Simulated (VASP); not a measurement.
# TaSn (P1) in VASP: single point with r2SCAN

Aim: the single point of TaSn with r2SCAN.

Program: VASP 6.6.1. These are calculated values, not measurements. Logs are shortened: lines on timing, memory, paths and dates and some standing lists are left out, and cuts for length are marked.

## (1) The cell of the first run

The typed cell holds 2 atoms: a = 3.852 Å, b = 3.913 Å, c = 3.893 Å, α = 60.23°, β = 58.71°, γ = 59.12°.

## (2) Single point, r2SCAN

The input, POSCAR:

```
TaSn
1.0
    0.0631130000      2.7281880000      2.7188730000
    2.7512380000     -0.0010880000      2.7830740000
    2.7318460000      2.7729960000      0.0183050000
Ta Sn
1 1
Direct
    0.9570930000      0.0115900000      0.1046920000
    0.5362270000      0.4892290000      0.5609330000
```

The input, INCAR.step1:

```
SYSTEM = TaSn
ALGO = Normal
EDIFF = 1E-5
ENCUT = 550
GGA = PE
GGA_COMPAT = .FALSE.
ISMEAR = -1
LASPH = .TRUE.
LCHARG = .FALSE.
LREAL = .FALSE.
LWAVE = .TRUE.
NBANDS = 20
NELM = 120
PREC = Accurate
SIGMA = 0.1
```

The input, INCAR.step2:

```
SYSTEM = TaSn
ALGO = Normal
EDIFF = 1E-6
ENCUT = 550
GGA_COMPAT = .FALSE.
ISIF = 2
ISMEAR = -1
ISTART = 1
LASPH = .TRUE.
LCHARG = .FALSE.
LMIXTAU = .TRUE.
LREAL = .FALSE.
LWAVE = .FALSE.
METAGGA = R2SCAN
NBANDS = 20
NELM = 120
PREC = Accurate
SIGMA = 0.1
```

The input, KPOINTS:

```
Automatic mesh
0
Gamma
  6 6 6
  0.5 0.5 0
```

Potentials or basis: VASP PAW PBE potentials, release 64 (Ta_pv, Sn_d).

Run with:

```console
$ cat potpaw_PBE.64/Ta_pv/POTCAR potpaw_PBE.64/Sn_d/POTCAR > POTCAR
$ cp INCAR.step1 INCAR
$ mpirun -np 1 vasp_std > vasp.out
$ cp INCAR.step2 INCAR
$ mpirun -np 1 vasp_std > vasp.out
```

OUTCAR:

```text
SYSTEM = TaSn
   EDIFF = 1E-6
   ENCUT = 550
   ISIF = 2
   ISMEAR = -1
   ISTART = 1
   LASPH = .TRUE.
   LREAL = .FALSE.
   METAGGA = R2SCAN
   NELM = 120
   PREC = Accurate

 ion  position               nearest neighbor table
   1  0.957  0.012  0.105-   2 2.54   2 2.60   2 2.67   2 2.85   2 2.89   2 2.90
   2  0.536  0.489  0.561-   1 2.54   1 2.60   1 2.67   1 2.85   1 2.89   1 2.90

  LATTYP: Found a triclinic cell.
 ALAT       =     6.7192657593
 B/A-ratio  =     0.5824169758
 C/A-ratio  =     0.8189342860
 COS(alpha) =     0.0006237344
 COS(beta)  =     0.4034239786
 COS(gamma) =     0.8705797045

  Lattice vectors:

 A1 = (   5.4393630000,  -2.7303640000,   2.8472750000)
 A2 = (   2.7512380000,  -0.0010880000,   2.7830740000)
 A3 = (  -0.0437210000,  -5.5022720000,   0.0458960000)

Analysis of symmetry for initial positions (statically):
=====================================================================
 Subroutine PRICEL returns:
 Original cell was already a primitive cell.

 Routine SETGRP: Setting up the symmetry group for a
 triclinic supercell.

 Subroutine GETGRP returns: Found  1 space group operations
 (whereof  1 operations were pure point group operations)
 out of a pool of  2 trial point group operations.

The static configuration has the point symmetry C_1 .

Analysis of symmetry for dynamics (positions and initial velocities):
=====================================================================
 Subroutine PRICEL returns:
 Original cell was already a primitive cell.

 Routine SETGRP: Setting up the symmetry group for a
 triclinic supercell.

 Subroutine GETGRP returns: Found  1 space group operations
 (whereof  1 operations were pure point group operations)
 out of a pool of  2 trial point group operations.

The dynamic configuration has the point symmetry C_1 .

 Subroutine INISYM returns: Found  1 space group operations
 (whereof  1 operations are pure point group operations),
 and found     1 'primitive' translations

----------------------------------------------------------------------------------------

                                     Primitive cell

  volume of cell :      40.8686

  direct lattice vectors                    reciprocal lattice vectors
     0.063113000  2.728188000  2.718873000    -0.188836320  0.184801318  0.186748439
     2.751238000 -0.001088000  2.783074000     0.183257744 -0.181713834  0.178082446
     2.731846000  2.772996000  0.018305000     0.185856874  0.178734321 -0.183660956

  length of vectors
     3.852176450  3.913414443  3.892662900     0.323551638  0.313554901  0.316575554

  position of ions in fractional coordinates (direct lattice)
     0.957093000  0.011590000  0.104692000
     0.536227000  0.489229000  0.560933000

  ion indices of the primitive-cell ions
   primitive index   ion index
                 1           1
                 2           2

----------------------------------------------------------------------------------------

 KPOINTS: Automatic mesh

Automatic generation of k-mesh.
 Grid dimensions read from file:
 generate k-points for:    6    6    6

 Generating k-lattice:

  Cartesian coordinates                     Fractional coordinates (reciprocal lattice)
    -0.031472720  0.030800220  0.031124740     0.166666667  0.000000000  0.000000000
     0.030542957 -0.030285639  0.029680408     0.000000000  0.166666667  0.000000000
     0.030976146  0.029789053 -0.030610159     0.000000000  0.000000000  0.166666667

  Length of vectors
     0.053925273  0.052259150  0.052762592

  Shift w.r.t. Gamma in fractional coordinates (k-lattice)
     0.500000000  0.500000000  0.000000000

 Subroutine IBZKPT returns following result:
 ===========================================

 Found    108 irreducible k-points:

 Following reciprocal coordinates:
            Coordinates               Weight
  0.083333  0.083333 -0.000000      2.000000
  0.250000  0.083333 -0.000000      2.000000
  0.416667  0.083333  0.000000      2.000000
 -0.416667  0.083333 -0.000000      2.000000
 -0.250000  0.083333 -0.000000      2.000000
 -0.083333  0.083333 -0.000000      2.000000
[... 16 lines left out ...]
 -0.250000  0.083333  0.166667      2.000000
 -0.083333  0.083333  0.166667      2.000000
 [... further k-points ...]
   k-points           NKPTS =    108   k-points in BZ     NKDIM =    108   number of bands    NBANDS=     20
   number of dos      NEDOS =    301   number of ions     NIONS =      2
   total plane-waves  NPLWV =  27000
   dimension x,y,z NGX =    30 NGY =   30 NGZ =   30
   dimension x,y,z NGXF=    60 NGYF=   60 NGZF=   60
   ions per type =               1   1
   NGX,Y,Z   is equivalent  to a cutoff of  12.95, 12.74, 12.81 a.u.
   NGXF,Y,Z  is equivalent  to a cutoff of  25.89, 25.49, 25.62 a.u.
 SYSTEM =  TaSn
   PREC   = accura    normal or accurate (medium, high low for compatibility)
   ISTART =      1    job   : 0-new  1-cont  2-samecut
   ICHARG =      0    charge: 1-file 2-atom 10-const
   ISPIN  =      1    spin polarized calculation?
   LNONCOLLINEAR =      F non collinear calculations
   LSORBIT =      F    spin-orbit coupling
   LASPH  =      T    aspherical Exc in radial PAW
   ENCUT  =  550.0 eV  40.42 Ry    6.36 a.u.   7.37  7.48  7.44*2*pi/ulx,y,z
   NELM   =    120;   NELMIN=  2; NELMDL=  0     # of ELM steps
   EDIFF  = 0.1E-05   stopping-criterion for ELM
   LREAL  =      F    real-space projection
   EDIFFG = 0.1E-04   stopping-criterion for IOM
   NSW    =      0    number of steps for IOM
   IBRION =     -1    ionic relax: 0-MD 1-quasi-New 2-CG
   NFREE  =      0    steps in history (QN), initial steepest desc. (CG)
   ISIF   =      2    stress and relaxation
   ISYM   =      2    0-nonsym 1-usesym 2-fastsym
   POTIM  = 0.5000    time-step for ionic-motion
   TEBEG  =    0.0;   TEEND  =   0.0 temperature during run
   PSTRESS=    0.0 pullay stress
   NELECT =      25.0000    total number of electrons
   NUPDOWN=      -1.0000    fix difference up-down
   EMIN   =  10.00;   EMAX   =-10.00  energy-range for DOS
   EFERMI =   0.00;   METHOD = LEGACY
   ISMEAR =    -1;   SIGMA  =   0.10  broadening in eV -4-tet -1-fermi 0-gaus
   EFERMI_NEDOS =   21; number of points for ismear=-14 and -15
   IALGO  =     38    algorithm
   IMIX   =      4    mixing-type and parameters
     AMIX     =   0.40;   BMIX     =  1.00
     AMIX_MAG =   1.60;   BMIX_MAG =  1.00
  volume/ion in A,a.u.               =      20.43       137.90
  Fermi-wavevector in a.u.,A,eV,Ry     =   1.389713  2.626176 26.276944  1.931301
  Thomas-Fermi vector in A             =   2.513717
   LORBIT       =      0    0 simple, 1 ext, 2 COOP (PROOUT), +10 PAW based schemes
   METAGGA = R2SCAN    functional components
   LHFCALC =     F    Hartree Fock is set to
   AEXX    =    0.0000 exact exchange contribution
   IVDW    =     0    specifies the selected vdW correction
   LEPSILON=     F    determine dielectric tensor
   LRPA    =     F    only Hartree local field effects (RPA)
 non-spin polarized calculation
  energy-cutoff  :      550.00
  volume of cell :       40.87
 maximum number of plane-waves:      1216
 NGX is ok and might be reduce to    30
   NGX = 15   NGY = 15   NGZ = 15

 number of electron      25.0000002 magnetization

 Free energy of the ion-electron system (eV)
  ---------------------------------------------------
  ext. energy  EPLUGINS =         0.00000000
  ---------------------------------------------------
  free energy    TOTEN  =       -71.39828520 eV

  energy without entropy =      -71.33839967  energy(sigma->0) =      -71.36834244

 E-fermi :   8.5598     XC(G=0): -12.7689

 val. band max:        8.5567358993   @ k =   0.4167   0.2500   0.5000
 cond. band min:       8.5601869715   @ k =   0.2500  -0.2500   0.1667
 fundamental gap:      0.0034510722
 Fermi energy:         8.5598060790

 k-point     1 :       0.0833    0.0833   -0.0000
  band No.  band energies     occupation
      1     -27.9396      2.00000
      2     -27.9255      2.00000
      3     -27.9141      2.00000
      4     -13.5781      2.00000
      5     -13.5470      2.00000
      6     -13.4453      2.00000
[... 12 lines left out ...]
     19      18.6166      0.00000
     20      19.2055      0.00000

 k-point     2 :       0.2500    0.0833   -0.0000
  band No.  band energies     occupation
      1     -27.9611      2.00000
      2     -27.9455      2.00000
      3     -27.9260      2.00000
      4     -13.5503      2.00000
      5     -13.5150      2.00000
      6     -13.4375      2.00000
[... 12 lines left out ...]
     19      17.9222      0.00000
     20      19.2190      0.00000

 k-point     3 :       0.4167    0.0833    0.0000
  band No.  band energies     occupation
      1     -28.0012      2.00000
      2     -27.9569      2.00000
      3     -27.9399      2.00000
      4     -13.5078      2.00000
      5     -13.4841      2.00000
      6     -13.4205      2.00000
[... 12 lines left out ...]
     19      18.0362      0.00000
     20      18.8182      0.00000

 k-point     4 :      -0.4167    0.0833   -0.0000
  band No.  band energies     occupation
      1     -28.0089      2.00000
      2     -27.9575      2.00000
      3     -27.9438      2.00000
      4     -13.4975      2.00000
      5     -13.4793      2.00000
      6     -13.4150      2.00000
[... 12 lines left out ...]
     19      18.5155      0.00000
     20      18.8256      0.00000

 k-point     5 :      -0.2500    0.0833   -0.0000
  band No.  band energies     occupation
      1     -27.9773      2.00000
      2     -27.9451      2.00000
      3     -27.9349      2.00000
      4     -13.5293      2.00000
      5     -13.5049      2.00000
      6     -13.4269      2.00000
[... 12 lines left out ...]
     19      18.1165      0.00000
     20      18.3342      0.00000

 k-point     6 :      -0.0833    0.0833   -0.0000
  band No.  band energies     occupation
      1     -27.9453      2.00000
      2     -27.9245      2.00000
      3     -27.9218      2.00000
      4     -13.5665      2.00000
      5     -13.5430      2.00000
      6     -13.4440      2.00000
[... 12 lines left out ...]
     19      18.8727      0.00000
     20      19.7130      0.00000

 k-point     7 :       0.0833    0.2500   -0.0000
  band No.  band energies     occupation
      1     -27.9590      2.00000
      2     -27.9409      2.00000
      3     -27.9239      2.00000
      4     -13.5548      2.00000
      5     -13.5192      2.00000
      6     -13.4373      2.00000
[... 12 lines left out ...]
     19      17.9470      0.00000
     20      19.2011      0.00000
[... 277 lines left out ...]
 k-point    20 :       0.2500    0.0833    0.1667
  band No.  band energies     occupation
      1     -27.9532      2.00000
      2     -27.9391      2.00000
      3     -27.9264      2.00000
      4     -13.5678      2.00000
      5     -13.5184      2.00000
      6     -13.4496      2.00000
[... 12 lines left out ...]
     19      17.5030      0.00000
     20      19.1982      0.00000

 k-point    21 :       0.4167    0.0833    0.1667
  band No.  band energies     occupation
      1     -27.9822      2.00000
      2     -27.9613      2.00000
      3     -27.9380      2.00000
      4     -13.5380      2.00000
      5     -13.4858      2.00000
      6     -13.4319      2.00000
[... 12 lines left out ...]
     19      17.8124      0.00000
     20      18.7514      0.00000

 k-point    22 :      -0.4167    0.0833    0.1667
  band No.  band energies     occupation
      1     -28.0073      2.00000
      2     -27.9633      2.00000
      3     -27.9447      2.00000
      4     -13.5093      2.00000
      5     -13.4790      2.00000
      6     -13.4132      2.00000
[... 12 lines left out ...]
     19      19.0048      0.00000
     20      19.2132      0.00000

 k-point    23 :      -0.2500    0.0833    0.1667
  band No.  band energies     occupation
      1     -27.9980      2.00000
      2     -27.9497      2.00000
      3     -27.9390      2.00000
      4     -13.5143      2.00000
      5     -13.4983      2.00000
      6     -13.4186      2.00000
[... 12 lines left out ...]
     19      17.8810      0.00000
     20      18.5534      0.00000

 k-point    24 :      -0.0833    0.0833    0.1667
  band No.  band energies     occupation
      1     -27.9686      2.00000
      2     -27.9317      2.00000
      3     -27.9237      2.00000
      4     -13.5394      2.00000
      5     -13.5349      2.00000
      6     -13.4288      2.00000
[... 12 lines left out ...]
     19      17.7453      0.00000
     20      19.2143      0.00000

 [... further k-points ...]
[... 5 lines left out ...]
  --------------------------------------------------------------------------------------
  -------------------------------------------------------------------------------------
  Total        5.6992672      2.8222921      3.9530817      0.4403522     -0.3780670      0.8949370
  in kB      223.4292440    110.6427496    154.9732670     17.2631953    -14.8214176     35.0843531
  external PRESSURE =     163.0150869 kB  Pullay stress =       0.0000000 kB

 VOLUME and BASIS-vectors are now :
 -----------------------------------------------------------------------------
  energy-cutoff  :      550.00
  volume of cell :       40.87
      direct lattice vectors                 reciprocal lattice vectors
     0.063113000  2.728188000  2.718873000    -0.188836320  0.184801318  0.186748439
     2.751238000 -0.001088000  2.783074000     0.183257744 -0.181713834  0.178082446
     2.731846000  2.772996000  0.018305000     0.185856874  0.178734321 -0.183660956

 POSITION                                       TOTAL-FORCE (eV/Angst)
 -----------------------------------------------------------------------------------
      0.37829      2.90143      2.63639        -2.406110      0.928868      1.642882
      2.91221      3.01786      2.82976         2.406110     -0.928868     -1.642882
 -----------------------------------------------------------------------------------
    total drift:                               -0.000721     -0.000183      0.000556

  FREE ENERGIE OF THE ION-ELECTRON SYSTEM (eV)
  ---------------------------------------------------
  free  energy   TOTEN  =       -71.3982852047 eV

  energy  without entropy=      -71.3383996666  energy(sigma->0) =      -71.36834244
```

Run time: 7.6 min. Hardware: 1 thread of Intel Xeon 8481C, shared host; peak memory 0.24 GiB.

Results:

* Free energy: -71.3983 eV
* Pressure: 16.3 GPa
* Largest force: 3.058 eV/Å
* Band gap on the k mesh: zero (an odd number of electrons rules out a gap without spin polarisation)

Forces on the atoms (eV/Å):
```
Ta  -2.406  0.929  1.643
Sn   2.406 -0.929 -1.643
```

Levels at points of the mesh, in eV from the Fermi level:
```csv
k point,band 9,band 10,band 11,band 12,band 13,band 14,band 15,band 16
"(0.08, 0.08, 0.00)",-11.71,-1.44,-1.20,-1.00,-0.73,-0.17,3.27,3.45
```

Caveat: the stress differs along the axes, from 11 to 22 GPa; the PAW data sets were made with another functional, which shifts forces and pressure a little; spin-orbit coupling is left out, which moves the levels of the heavy elements.
